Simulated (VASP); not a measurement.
Here is a VASP 6.6.1 calculation.

File INCAR:

```
ALGO = Normal ; EDIFF = 1E-6
ENCUT = 520 ; GGA = PE
ISIF = 2 ; ISMEAR = 0
LASPH = True ; LCHARG = False
LREAL = False ; LWAVE = False
NBANDS = 18 ; NELM = 80
PREC = Accurate ; SIGMA = 0.1
```

The input KPOINTS:

```
k-points
0
Gamma
  4 4 4
```

POSCAR

```
RbCd
1.0
    4.0652795900      0.0000000000      0.0000000000
    0.0000000000      4.0652795900      0.0000000000
    0.0000000000      0.0000000000      4.0652795900
Rb Cd
1 1
Direct
    0.5000000000      0.5000000000      0.5000000000
    0.0000000000      0.0000000000      0.0000000000
```

Potentials or basis: VASP PAW PBE potentials, release 64 (Rb_sv, Cd).

Command:

```sh
$ cat potpaw_PBE.64/Rb_sv/POTCAR potpaw_PBE.64/Cd/POTCAR > POTCAR
$ mpirun -np 1 vasp_std > vasp.out
```

(1) What does it give for the band gap on the k mesh?

(2) Estimate the pressure.

## Answers

(1) zero (an odd number of electrons rules out a gap without spin polarisation).

(2) 4.8 GPa.

Caveat: the k points lie up to 0.39 Å⁻¹ apart, too coarse for converged energies and pressures of a metal.

Cost: the PBE single point behind this (2 atoms in its input) took 12 s of wall time on one MPI rank of Intel Xeon Platinum 8375C (Ice Lake). The host was shared with other jobs, which can slow a run.
